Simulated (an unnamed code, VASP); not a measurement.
One calculation of B2Pb2O, two programs

File INCAR:

```
SYSTEM = B2Pb2O
ALGO = Normal ; EDIFF = 1E-6
EDIFFG = -0.04 ; ENCUT = 600
GGA = PE ; IBRION = 2
ISIF = 3 ; ISMEAR = 0
LASPH = .TRUE. ; LCHARG = .FALSE.
LREAL = .FALSE. ; LWAVE = .FALSE.
NELM = 100 ; NSW = 90
PREC = Accurate ; SIGMA = 0.1
```

KPOINTS

```
k-points
0
G
  6 6 2
  0 0 0
```

File POSCAR:

```
B2Pb2O
1.0
    3.0083577645      0.0000000000      0.0000000000
    0.0000000000      3.0083577645      0.0000000000
    0.0000000000      0.0000000000      8.5248177833
B Pb O
2 2 1
Direct
    0.5000000000      0.0000000000      0.5000000000
    0.0000000000      0.5000000000      0.5000000000
    0.5000000000      0.5000000000      0.8026070795
    0.5000000000      0.5000000000      0.1973929205
    0.0000000000      0.0000000000      0.0000000000
```

Input for the unnamed code:

```yaml
crystal:
  lattice:
    - [3.0083577645, 0.0, 0.0]
    - [0.0, 3.0083577645, 0.0]
    - [0.0, 0.0, 8.5248177833]
  atoms:
    - { symbol: B, position: [0.5, 0.0, 0.5] }
    - { symbol: B, position: [0.0, 0.5, 0.5] }
    - { symbol: Pb, position: [0.5, 0.5, 0.8026070795] }
    - { symbol: Pb, position: [0.5, 0.5, 0.1973929205] }
    - { symbol: O, position: [0.0, 0.0, 0.0] }
basis:
  ecutwfc: 420
kpoints:
  mp_grid: { grid: [6, 6, 2] }
hamiltonian:
  xc: pbe
scf:
  occupations: { method: gaussian, width: 0.1 }
  lower_state_search: "off"
output:
  forces: true
  stress: true
  eigenvalues: true
relax:
  adjacent_minimum: "off"
  f_tol: 0.04
  max_steps: 70
  cell: { stress_tol: 0.4 }
```

Change from the starting cell: species swapped into the BaAs2Pd2 type (P4/mmm, No. 123).

Alike in both runs: task relaxation of cell and atoms; functional PBE; k mesh 6 × 6 × 2; occupations gaussian, width 0.1 eV; no spin polarisation.

```csv
,VASP,unnamed code
version,VASP 6.6.1,unnamed code
potentials or method,"VASP PAW PBE potentials, release 64 (B, Pb_d, O)","scalar-relativistic, plane waves, PAW"
plane-wave cutoff (eV),600,420
valence electrons in the cell,40,40
```

The unnamed code gave:

| Property | Result |
| --- | --- |
| gap on the k mesh at the Fermi level, each at its own relaxed structure (eV) | none |
| relaxed volume (Å³/atom) | 15.36 |
| relaxed length of the cell vector where the two differ most in proportion (Å) | 8.147 |

Task: Estimate VASP's values.

Result: gap on the k mesh at the Fermi level, each at its own relaxed structure (eV): none; relaxed volume (Å³/atom): 15.33; relaxed length of the cell vector where the two differ most in proportion (Å): 8.128.

A gap of «none» marks a metal or a gap that the smearing closes.

The k mesh is coarse, so the values compare programs but aren't converged. Neither program's run includes spin-orbit coupling.

Run times:

- unnamed code: 14 s of wall time on 1 thread of an Arm Neoverse V1, started by `dft run input.yaml --threads 1 --pin off --max-ram 2048MiB --backend cpu --events-out ev --progress --plain --runs-dir out`.

Each run was timed once on a host shared with other jobs, which can slow it. The unnamed code's time covers its whole relaxation, of 5 steps. The unnamed code was a development build. These times show the scale of the cost.
